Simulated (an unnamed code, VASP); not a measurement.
MnO in VASP and in the unnamed code

File INCAR:

```
ALGO = Normal
EDIFF = 1E-6
ENCUT = 700
GGA = PE
GGA_COMPAT = False
ISIF = 2
ISMEAR = 0
ISPIN = 2
LASPH = True
LCHARG = True
LDAU = True
LDAUJ = 0 0
LDAUL = 2 -1
LDAUPRINT = 1
LDAUTYPE = 2
LDAUU = 3.9 0
LELF = True
LMAXMIX = 4
LORBIT = 11
LREAL = False
LVHAR = True
LWAVE = False
MAGMOM = 4.76 0.18
NBANDS = 22
NELM = 200
PREC = Accurate
SIGMA = 0.05
```

The input KPOINTS:

```
k-points
0
Gamma
  12 12 12
```

POSCAR

```
MnO
1.0
    0.0000000000      2.2680518487      2.2680518487
    2.2680518487      0.0000000000      2.2680518487
    2.2680518487      2.2680518487      0.0000000000
Mn O
1 1
Direct
    0.0000000000      0.0000000000      0.0000000000
    0.5000000000      0.5000000000      0.5000000000
```

Input for the unnamed code:

```yaml
crystal:
  lattice:
    - [0.0, 2.2680518487, 2.2680518487]
    - [2.2680518487, 0.0, 2.2680518487]
    - [2.2680518487, 2.2680518487, 0.0]
  atoms:
    - { symbol: Mn, position: [0.0, 0.0, 0.0], spin: 4.7 }
    - { symbol: O, position: [0.5, 0.5, 0.5] }
basis:
  ecutwfc: 420
  ecutrho_ratio: 4
kpoints:
  mp_grid: { grid: [12, 12, 12] }
hamiltonian:
  xc: pbe
  hubbard:
    sites:
      - { species: Mn, l: d, u_eff: 3.9, starting_ns: start.occupation_matrices }
    ns_hold: { iters: 6 }
scf:
  occupations: { method: gaussian, width: 0.05 }
  lower_state_search: "off"
output:
  forces: true
  stress: true
  eigenvalues: true
  populations: true
  hubbard: { sites: [{ species: Mn, l: d }] }
magnetization:
  spin_polarized: true
```

Alike in both runs: task single point; functional PBE; k mesh 12 × 12 × 12; occupations gaussian, width 0.05 eV; collinear spin; Hubbard terms Mn d U = 3.9 eV.

```csv
,VASP,unnamed code
version,VASP 6.6.1,unnamed code
potentials or method,"VASP PAW PBE potentials, release 64 (Mn_sv, O)","scalar-relativistic, plane waves, PAW"
plane-wave cutoff (eV),700,420
valence electrons in the cell,21,21
```

|  | VASP | unnamed code | unnamed code less VASP |
| --- | --- | --- | --- |
| pressure (GPa) | -2.9 | -0.3 | +2.60 |
| net moment per atom (μB) | 2.50 | 2.50 | 0.000 |
| size of the moment on the site where the two differ most (μB) | 4.51 | 4.32 | -0.181 |

Site moments also hang on the region over which each program counts them. The programs project onto different local orbitals, so the same U acts differently, and such runs can settle in different states. The unnamed code's warnings: filled band counts differ across k points, stability check not made.

Cost of the runs:

|  | VASP | unnamed code |
| --- | --- | --- |
| wall time | not given | 2.4 s |
| run on | 1 core | 2 threads |
| processor | Intel Xeon 6975P-C (Granite Rapids) | AMD EPYC 9R14 (Zen 4) |
| launch command | `mpirun -np 1 vasp_std > vasp.out` | `dft run input.yaml --threads 2 --pin off --max-ram 5120MiB --backend cpu --events-out ev --progress --plain --runs-dir out` |

Each run was timed once on a shared host, so it is rough. A run may also have computed things that aren't shown. The unnamed code was a development build. These times show the scale of the cost.
